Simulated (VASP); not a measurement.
Here is a VASP 6.6.1 calculation.

INCAR

```
PREC     = Accurate       # precision mode
ENCUT    = 600            # plane-wave cutoff, eV
EDIFF    = 1E-7           # SCF threshold, eV
ISMEAR   = 0              # smearing method
SIGMA    = 0.1            # smearing width, eV
LREAL    = F              # projectors in reciprocal space
LASPH    = T              # aspherical terms in the spheres
NELM     = 80             # most SCF steps
ALGO     = Normal         # electronic algorithm
ISIF     = 3              # what is computed and relaxed
LWAVE    = F              # write WAVECAR
LCHARG   = F              # write CHGCAR
GGA      = PE             # functional
IBRION   = 2              # ionic algorithm
NSW      = 80             # ionic steps
EDIFFG   = -0.025         # ionic threshold
KPAR     = 4
```

Contents of KPOINTS:

```
Automatic mesh
0
Gamma
  4 2 4
```

The input POSCAR:

```
Ga3As2P
1.0
    0.0008553920     -4.0660491012      0.0766439563
    8.0670890557     -0.0017107840     -0.0306902124
   -2.0497979488      1.8706355932      8.6441888135
Ga P As
6 2 4
Direct
    0.8159298452      0.4272674683      0.6577604279
    0.8180302965      0.9134266349      0.6541560758
    0.5108154525      0.2449240341      0.0022985094
    0.5057852769      0.7429776103      0.0065469497
    0.1644311249      0.0901254418      0.3456713210
    0.1657915183      0.5974102607      0.3329840421
    0.7346837231      0.1242045772      0.5062986949
    0.7654795775      0.6288488078      0.4987802162
    0.4151656628      0.4575020549      0.8247907838
    0.4371474826      0.9431873885      0.8298909819
    0.0799433127      0.2984747021      0.1682258834
    0.0867967270      0.7816510193      0.1725961139
```

Potentials or basis: VASP PAW PBE potentials, release 64 (Ga_d, P, As).

The run is started by

```console
$ cat potpaw_PBE.64/Ga_d/POTCAR potpaw_PBE.64/P/POTCAR potpaw_PBE.64/As/POTCAR > POTCAR
$ mpirun -np 4 vasp_std > vasp.out
```

Predict the band gap on the k mesh.

0.54 eV.

What does it give for the relaxed volume?

22.78 Å³/atom.

The path:
```tsv
step	energy change (eV)	largest force (eV/Å)	pressure (GPa)	volume (Å³)
1	0.0000	2.0073	-1.59	284.44
2	-0.5249	0.4925	-0.26	274.74
3	-0.5296	0.4758	-0.03	273.73
4	-0.5986	0.2505	0.23	272.33
5	-0.6000	0.2519	0.29	272.10
6	-0.6125	0.1318	-0.08	273.61
7	-0.6137	0.1142	-0.22	274.22
8	-0.6191	0.0996	-0.02	273.39
9	-0.6200	0.1078	0.10	272.90
10	-0.6236	0.0749	0.04	273.10
11	-0.6254	0.0967	0.00	273.33
12	-0.6286	0.0680	-0.04	273.48
13	-0.6289	0.0811	-0.05	273.55
14	-0.6303	0.0528	0.04	273.15
15	-0.6303	0.0473	0.03	273.19
16	-0.6306	0.0231	-0.02	273.40
```

Caveat: semilocal functionals underestimate gaps, and a narrow one can read as zero. A k mesh can miss the band edges.

The PBE cell relaxation behind this (12 atoms in its input) took 38 min of wall time on 4 MPI ranks of virtual AMD Turin. The host was shared with other jobs.
